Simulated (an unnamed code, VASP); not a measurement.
Two plane-wave programs on BP

```
CELL_PARAMETERS angstrom
3.20885 0.00000 0.00000
1.60443 2.77895 0.00000
1.60443 0.92632 2.62002
ATOMIC_POSITIONS crystal
P 0.74601 0.76494 0.74784
B 0.99461 0.98490 0.05095
```

Change from the starting cell: atoms moved at random, drawn with an rms of 0.1 Å.

Alike in both runs: task relaxation of the atoms; functional LDA; k mesh 8 × 8 × 8; occupations methfessel-paxton of order 1, width 0.05 eV; collinear spin.

```csv
,VASP,unnamed code
version,VASP 6.6.1,unnamed code
potentials or method,"VASP PAW LDA potentials, release 64 (P, B)",unnamed-code PAW
plane-wave cutoff (eV),450,420
valence electrons in the cell,8,8
```

|  | VASP | unnamed code | unnamed code less VASP |
| --- | --- | --- | --- |
| gap on the k mesh at the Fermi level, each at its own relaxed structure (eV) | 1.21 | 1.22 | +0.002 |
| net moment per atom (μB) | 0.00 | 0.00 | 0.000 |

LDA's correlation is that of Perdew and Zunger in VASP and of Perdew and Wang (1992) in the unnamed code.

Cost of the runs:

- unnamed code: 38 s of wall time on 2 threads of an Arm Neoverse V1, started by `dft run input.yaml --threads 2 --pin off --max-ram 5120MiB --backend cpu --events-out ev --progress --plain --runs-dir out`.

Each run was timed once on a shared host, so it is rough. The unnamed code's time covers its whole relaxation, of 5 steps. The unnamed code was a development build.
